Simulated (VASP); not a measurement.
# Cr (Fddd) in VASP: a series of runs

Cr is run at these levels: r2SCAN; tasks: single point.

Everything below comes from runs of VASP 6.6.1. Logs are shortened: lines on timing, memory, paths and dates and some standing lists are left out, and cuts for length are marked.

## 1. The cell of the first run

The structure is orthorhombic, space group Fddd (No. 70). Conventional cell: a = 2.302 Å, b = 4.763 Å, c = 7.736 Å, α = 90.00°, β = 90.00°, γ = 90.00°. Within 3.0 Å of Cr (site symmetry 222) lie 14 Cr at 2.30 to 2.85 Å.

## 2. Single point, r2SCAN (10.60 Å³/atom)

The input, POSCAR:

```
Cr
1.0
   -1.6839941291      1.6839896649      1.1509524270
    1.6839896649     -1.6839941291      1.1509524270
    2.7352124961      2.7352124961     -1.1509606031
Cr
2
Direct
    0.9999994052      0.0000005948      0.0000000000
    0.7500005948      0.2499994052      0.5000000000
```

The input, INCAR.step1:

```
PREC     = Accurate       # precision mode
ENCUT    = 520            # plane-wave cutoff, eV
ISMEAR   = -1             # smearing method
SIGMA    = 0.1            # smearing width, eV
LREAL    = F              # projectors in reciprocal space
LASPH    = T              # aspherical terms in the spheres
NELM     = 60             # most SCF steps
NBANDS   = 19             # bands
ISYM     = 0            
GGA      = PE             # functional
ALGO     = Normal         # electronic algorithm
EDIFF    = 1E-4           # SCF threshold, eV
LWAVE    = T              # write WAVECAR
LCHARG   = F              # write CHGCAR
```

The input, INCAR.step2:

```
PREC     = Accurate       # precision mode
ENCUT    = 520            # plane-wave cutoff, eV
EDIFF    = 1E-7           # SCF threshold, eV
ISMEAR   = -1             # smearing method
SIGMA    = 0.1            # smearing width, eV
LREAL    = F              # projectors in reciprocal space
LASPH    = T              # aspherical terms in the spheres
NELM     = 60             # most SCF steps
ALGO     = Normal         # electronic algorithm
ISIF     = 2              # what is computed and relaxed
LWAVE    = F              # write WAVECAR
LCHARG   = F              # write CHGCAR
METAGGA  = R2SCAN         # meta-GGA
LMIXTAU  = T            
NBANDS   = 19             # bands
ISYM     = 0            
ISTART   = 1
```

The input, KPOINTS:

```
Automatic mesh
0
Gamma
  17 17 9
```

Potentials or basis: VASP PAW PBE potentials, release 64 (Cr_pv).

Command:

```console
> cat potpaw_PBE.64/Cr_pv/POTCAR > POTCAR
> cp INCAR.step1 INCAR
> mpirun -np 1 vasp_std > vasp.out
> cp INCAR.step2 INCAR
> mpirun -np 1 vasp_std > vasp.out
```

OUTCAR:

```text
PREC = Accurate
   ENCUT = 520
   EDIFF = 1E-7
   ISMEAR = -1
   LREAL = F
   LASPH = T
   NELM = 60
   ISIF = 2
   METAGGA = R2SCAN
   ISYM = 0
   ISTART = 1

 ion  position               nearest neighbor table
   1  1.000  0.000  0.000-   2 2.34   2 2.34   2 2.34   2 2.34   2 2.85   2 2.85   2 2.85   2 2.85

   2  0.750  0.250  0.500-   1 2.34   1 2.34   1 2.34   1 2.34   1 2.85   1 2.85   1 2.85   1 2.85

IMPORTANT INFORMATION: All symmetrisations will be switched off!
NOSYMM: (Re-)initialisation of all symmetry stuff for point group C_1.

----------------------------------------------------------------------------------------

                                     Primitive cell

  volume of cell :      21.2055

  direct lattice vectors                    reciprocal lattice vectors
    -1.683994129  1.683989665  1.150952427    -0.057055471  0.239858072  0.434423175
     1.683989665 -1.683994129  1.150952427     0.239858072 -0.057055471  0.434423175
     2.735212496  2.735212496 -1.150960603     0.182801303  0.182801303  0.000000709

  length of vectors
     2.645061229  2.645061229  4.035775651     0.499510477  0.499510477  0.258520082

  position of ions in fractional coordinates (direct lattice)
     0.999999405  0.000000595  0.000000000
     0.750000595  0.249999405  0.500000000

  ion indices of the primitive-cell ions
   primitive index   ion index
                 1           1
                 2           2

----------------------------------------------------------------------------------------

 KPOINTS: Automatic mesh

Automatic generation of k-mesh.
 Grid dimensions read from file:
 generate k-points for:   17   17    9

 Generating k-lattice:

  Cartesian coordinates                     Fractional coordinates (reciprocal lattice)
    -0.003356204  0.014109298  0.025554304     0.058823529  0.000000000 -0.000000000
     0.014109298 -0.003356204  0.025554304     0.000000000  0.058823529 -0.000000000
     0.020311256  0.020311256  0.000000079    -0.000000000 -0.000000000  0.111111111

  Length of vectors
     0.029382969  0.029382969  0.028724454

  Shift w.r.t. Gamma in fractional coordinates (k-lattice)
     0.000000000  0.000000000  0.000000000

 -----------------------------------------------------------------------------
|                                                                             |
|           W    W    AA    RRRRR   N    N  II  N    N   GGGG   !!!           |
|           W    W   A  A   R    R  NN   N  II  NN   N  G    G  !!!           |
|           W    W  A    A  R    R  N N  N  II  N N  N  G       !!!           |
|           W WW W  AAAAAA  RRRRR   N  N N  II  N  N N  G  GGG   !            |
|           WW  WW  A    A  R   R   N   NN  II  N   NN  G    G                |
[... 67 lines left out ...]
   EDIFFG = 0.1E-05   stopping-criterion for IOM
   NSW    =      0    number of steps for IOM
   IBRION =     -1    ionic relax: 0-MD 1-quasi-New 2-CG
   NFREE  =      0    steps in history (QN), initial steepest desc. (CG)
   ISIF   =      2    stress and relaxation
   ISYM   =      0    0-nonsym 1-usesym 2-fastsym
   POTIM  = 0.5000    time-step for ionic-motion
   TEBEG  =    0.0;   TEEND  =   0.0 temperature during run
   PSTRESS=    0.0 pullay stress
   NELECT =      24.0000    total number of electrons
   NUPDOWN=      -1.0000    fix difference up-down
   EMIN   =  10.00;   EMAX   =-10.00  energy-range for DOS
   EFERMI =   0.00;   METHOD = LEGACY
   ISMEAR =    -1;   SIGMA  =   0.10  broadening in eV -4-tet -1-fermi 0-gaus
   EFERMI_NEDOS =   21; number of points for ismear=-14 and -15
   IALGO  =     38    algorithm
   IMIX   =      4    mixing-type and parameters
     AMIX     =   0.40;   BMIX     =  1.00
     AMIX_MAG =   1.60;   BMIX_MAG =  1.00
  volume/ion in A,a.u.               =      10.60        71.55
  Fermi-wavevector in a.u.,A,eV,Ry     =   1.706066  3.223998 39.601960  2.910662
  Thomas-Fermi vector in A             =   2.785171
   LORBIT       =      0    0 simple, 1 ext, 2 COOP (PROOUT), +10 PAW based schemes
   METAGGA = R2SCAN    functional components
   LHFCALC =     F    Hartree Fock is set to
   AEXX    =    0.0000 exact exchange contribution
   IVDW    =     0    specifies the selected vdW correction
   LEPSILON=     F    determine dielectric tensor
   LRPA    =     F    only Hartree local field effects (RPA)
 non-spin polarized calculation
  energy-cutoff  :      520.00
  volume of cell :       21.21
 maximum number of plane-waves:       583
   NGX =  9   NGY =  9   NGZ = 15

 number of electron      23.9999993 magnetization

 Free energy of the ion-electron system (eV)
  ---------------------------------------------------
  ext. energy  EPLUGINS =         0.00000000
  ---------------------------------------------------
  free energy    TOTEN  =       -29.05334438 eV

  energy without entropy =      -29.00626327  energy(sigma->0) =      -29.02980383

 E-fermi :  12.0569     XC(G=0): -15.5242

 val. band max:       12.0530346265   @ k =   0.1765   0.4118   0.1111
 cond. band min:      12.0600508128   @ k =   0.2353   0.1765   0.0000
 fundamental gap:      0.0070161863
 Fermi energy:        12.0569139811

 k-point     1 :       0.0000    0.0000    0.0000
  band No.  band energies     occupation
      1     -33.2590      2.00000
      2     -32.4071      2.00000
      3     -32.0306      2.00000
      4     -31.8793      2.00000
      5     -31.8726      2.00000
      6     -31.8130      2.00000
[... 505 lines left out ...]
      6     -31.8400      2.00000
[... 11 lines left out ...]
     18      15.6884      0.00000
     19      15.7463      0.00000

 [... further k-points ...]

------------------------ aborting loop because EDIFF is reached ----------------------------------------

  FORCE on cell =-STRESS in cart. coord.  units (eV):
  Direction    XX          YY          ZZ          XY          YZ          ZX
  --------------------------------------------------------------------------------------
  -------------------------------------------------------------------------------------
  Total        3.5985105      3.5985071      3.5893372      0.1034927     -0.0000495     -0.0000494
  in kB      271.8850221    271.8847624    271.1919295      7.8193780     -0.0037392     -0.0037343
  external PRESSURE =     271.6539047 kB  Pullay stress =       0.0000000 kB

 VOLUME and BASIS-vectors are now :
 -----------------------------------------------------------------------------
  energy-cutoff  :      520.00
  volume of cell :       21.21
      direct lattice vectors                 reciprocal lattice vectors
    -1.683994129  1.683989665  1.150952427    -0.057055471  0.239858072  0.434423175
     1.683989665 -1.683994129  1.150952427     0.239858072 -0.057055471  0.434423175
     2.735212496  2.735212496 -1.150960603     0.182801303  0.182801303  0.000000709

 POSITION                                       TOTAL-FORCE (eV/Angst)
 -----------------------------------------------------------------------------------
     -1.68399      1.68399      1.15095         0.000589     -0.000589      0.000000
      0.52561      2.20960      0.57547        -0.000589      0.000589     -0.000000
 -----------------------------------------------------------------------------------
    total drift:                               -0.000000      0.000002     -0.000000

  FREE ENERGIE OF THE ION-ELECTRON SYSTEM (eV)
  ---------------------------------------------------
  free  energy   TOTEN  =       -29.0533443849 eV

  energy  without entropy=      -29.0062632652  energy(sigma->0) =      -29.02980383
```

OUTCAR.step1:

```text
PREC = Accurate
   ENCUT = 520
   ISMEAR = -1
   LREAL = F
   LASPH = T
   NELM = 60
[... 732 lines left out ...]
 -----------------------------------------------------------------------------------
     -1.68399      1.68399      1.15095         0.000776     -0.000804     -0.000006
      0.52561      2.20960      0.57547        -0.000776      0.000804      0.000006
 -----------------------------------------------------------------------------------
    total drift:                               -0.000018     -0.000020     -0.000007

  FREE ENERGIE OF THE ION-ELECTRON SYSTEM (eV)
  ---------------------------------------------------
  free  energy   TOTEN  =       -18.4652223743 eV

  energy  without entropy=      -18.4116187625  energy(sigma->0) =      -18.43842057
```

OSZICAR.step1:

```text
N       E                     dE             d eps       ncg     rms          rms(c)
DAV:   1     0.240656854166E+03    0.24066E+03   -0.13799E+04 49462   0.159E+03
DAV:   2    -0.130417690341E+02   -0.25370E+03   -0.24791E+03 49920   0.443E+02
DAV:   3    -0.210901221386E+02   -0.80484E+01   -0.79551E+01 52904   0.949E+01
DAV:   4    -0.212092377108E+02   -0.11912E+00   -0.11892E+00 66432   0.105E+01
DAV:   5    -0.212111930813E+02   -0.19554E-02   -0.19508E-02 53672   0.127E+00    0.199E+01
DAV:   6    -0.185055197530E+02    0.27057E+01   -0.11683E+01 51043   0.397E+01    0.213E+00
DAV:   7    -0.184832117287E+02    0.22308E-01   -0.21266E-01 54196   0.380E+00    0.124E+00
DAV:   8    -0.184653593431E+02    0.17852E-01   -0.15259E-02 67737   0.149E+00    0.237E-01
DAV:   9    -0.184652980219E+02    0.61321E-04   -0.19517E-03 55937   0.477E-01    0.123E-01
DAV:  10    -0.184653199699E+02   -0.21948E-04   -0.15636E-03 48265   0.514E-01    0.123E-01
DAV:  11    -0.184652223743E+02    0.97596E-04   -0.47582E-04 32607   0.280E-01
   1 F= -.18465222E+02 E0= -.18438421E+02  d E =-.536036E-01
```

It took 48 min on 1 thread of Intel Xeon 8259CL, shared host; peak memory 0.5 GiB.

What came out:

```
Free energy            : -29.0533 eV
Pressure               : 27.2 GPa
Band gap on the k mesh : zero (bands 12 and 13 overlap by 1.13 eV)
```

Levels at points of the mesh, in eV from the Fermi level:
```
           k point  band 9  band 10  band 11  band 12  band 13  band 14  band 15  band 16
(0.00, 0.00, 0.00)   -2.15    -1.94    -1.06     0.66     1.02     1.03     1.69     1.97
```

Caveat: the cell stands under pressure; the PAW data sets were made with another functional, which shifts forces and pressure a little; the run has no spin polarisation. Spin polarisation is off, so any magnetic state and its effect on volume and gap are missing.

## 3. Single point, r2SCAN (11.06 Å³/atom)

This run uses another cell than the first one, of 11.06 Å³/atom.

The input, POSCAR:

```
Cr
1.0
   -1.7080544387      1.7080499108      1.1673968263
    1.7080499108     -1.7080544387      1.1673968263
    2.7742922402      2.7742922402     -1.1674051192
Cr
2
Direct
    0.9999994052      0.0000005948      0.0000000000
    0.7500005948      0.2499994052      0.5000000000
```

The input, INCAR.step1:

```
SYSTEM = Cr
ALGO     = Normal         ! electronic algorithm
EDIFF    = 1E-4           ! SCF threshold, eV
ENCUT    = 520            ! plane-wave cutoff, eV
GGA      = PE             ! functional
ISMEAR   = -1             ! smearing method
ISYM     = 0            
LASPH    = .TRUE.         ! aspherical terms in the spheres
LCHARG   = .FALSE.        ! write CHGCAR
LREAL    = .FALSE.        ! projectors in reciprocal space
LWAVE    = .TRUE.         ! write WAVECAR
NBANDS   = 19             ! bands
NELM     = 80             ! most SCF steps
PREC     = Accurate       ! precision mode
SIGMA    = 0.1            ! smearing width, eV
```

The input, INCAR.step2:

```
SYSTEM = Cr
ALGO     = Normal         ! electronic algorithm
EDIFF    = 1E-6           ! SCF threshold, eV
ENCUT    = 520            ! plane-wave cutoff, eV
ISIF     = 2              ! what is computed and relaxed
ISMEAR   = -1             ! smearing method
ISTART   = 1            
ISYM     = 0            
LASPH    = .TRUE.         ! aspherical terms in the spheres
LCHARG   = .TRUE.         ! write CHGCAR
LELF     = .TRUE.         ! ELF
LMIXTAU  = .TRUE.       
LREAL    = .FALSE.        ! projectors in reciprocal space
LVHAR    = .TRUE.       
LWAVE    = .FALSE.        ! write WAVECAR
METAGGA  = R2SCAN         ! meta-GGA
NBANDS   = 19             ! bands
NELM     = 80             ! most SCF steps
PREC     = Accurate       ! precision mode
SIGMA    = 0.1            ! smearing width, eV
```

The input, KPOINTS:

```
k-points
0
G
  17 17 9
  0 0 0
```

Potentials or basis: VASP PAW PBE potentials, release 64 (Cr_pv).

Command:

```console
> cat potpaw_PBE.64/Cr_pv/POTCAR > POTCAR
> cp INCAR.step1 INCAR
> mpirun -np 1 vasp_std > vasp.out
> cp INCAR.step2 INCAR
> mpirun -np 1 vasp_std > vasp.out
```

Run time: 15 min. Hardware: 1 thread of Intel Xeon 6975P-C (Granite Rapids), shared host; peak memory 0.51 GiB.

Results (log left out):

```
Free energy            : -29.1667 eV
Pressure               : 12.6 GPa
Band gap on the k mesh : zero (bands 12 and 13 overlap by 1.09 eV)
```

Stress tensor (GPa, compression positive):
```
12.57  0.44  0.00
 0.44 12.57  0.00
 0.00  0.00 12.70
```

Levels at points of the mesh, in eV from the Fermi level:
```csv
k point,band 10,band 11,band 12,band 13,band 14,band 15
"(0.00, 0.00, 0.00)",-1.84,-0.99,0.65,0.99,1.00,1.53
```

Caveat: the cell stands under pressure; the PAW data sets were made with another functional, which shifts forces and pressure a little; the run has no spin polarisation. Spin polarisation is off, so any magnetic state and its effect on volume and gap are missing.
